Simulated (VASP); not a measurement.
Sc2BrClO2: single point with PBE

Crystal: Sc2BrClO2.

```
Cl Br O Sc
1.0
     3.45575   -0.00034    0.00051
    -0.00038    3.84845    0.00018
     0.00124    0.00039    8.46656
Cl Br O Sc
1 1 2 2
Direct
  0.24751 0.26960 0.15656
  0.72780 0.75557 0.83254
  0.76729 0.72610 0.48190
  0.24493 0.23241 0.52345
  0.75482 0.24163 0.39182
  0.23593 0.76026 0.58595
```

| Item | Value |
| --- | --- |
| Program | VASP 6.6.1 |
| Task | single point |
| Functional | PBE |
| Potentials or basis | VASP PAW PBE potentials, release 64 (Cl, Br, O, Sc_sv) |
| Cutoff | 520 eV |
| k mesh | 4 × 4 × 2 |
| Occupations | fermi-dirac, width 0.1 eV |
| Spin | no spin polarisation |

```json
{
  "Pressure": "11.7 GPa",
  "Largest force": "6.030 eV/Å",
  "Band gap on the k mesh": "1.84 eV"
}
```

Forces in eV/Å, atoms in the order of the input:
```
Cl   0.002 -0.083  1.269
Br   0.146  0.037 -0.200
O   -2.431  0.550 -3.272
O    0.546  1.476 -0.861
Sc  -0.270 -0.160 -2.324
Sc   2.005 -1.820  5.388
```

Stress tensor (GPa, compression positive):
```
15.22  0.30  3.60
 0.30 15.13 -0.97
 3.60 -0.97  4.81
```

Levels at points of the mesh, in eV from the valence-band top:
```
           k point  band 20  band 21  band 22  band 23  band 24  band 25  band 26  band 27  band 28  band 29
(0.00, 0.00, 0.00)    -1.87    -1.73    -1.42    -0.52    -0.11     1.84     2.72     3.77     3.83     3.98
(0.50, 0.00, 0.00)    -3.10    -2.61    -1.69    -1.55    -0.06     2.63     2.87     3.30     3.64     4.04
(0.00, 0.50, 0.00)    -2.63    -2.02    -1.65    -1.50     0.00     2.40     2.60     2.98     3.63     3.65
(0.50, 0.50, 0.00)    -2.80    -2.71    -2.35    -1.50    -1.40     1.99     2.15     2.66     3.36     3.95
(0.00, 0.00, 0.50)    -1.86    -1.72    -1.70    -0.52    -0.12     1.84     2.72     3.75     3.89     3.97
(0.50, 0.00, 0.50)    -3.28    -2.47    -1.66    -1.55    -0.06     2.64     2.79     3.11     3.62     4.07
(0.00, 0.50, 0.50)    -3.00    -1.66    -1.61    -1.26     0.00     2.40     2.54     2.98     3.50     3.58
(0.50, 0.50, 0.50)    -2.85    -2.73    -2.29    -1.53    -1.39     2.01     2.21     2.73     3.33     4.00
```

It took 2.6 min on 1 thread of Intel Xeon 8481C, with other jobs on the host, peak memory 0.26 GiB.

Caveat: the k points lie up to 0.45 Å⁻¹ apart; forces of over 1 eV/Å act on the atoms, so gaps and moduli don't describe the material at rest. A k mesh can miss the band edges.
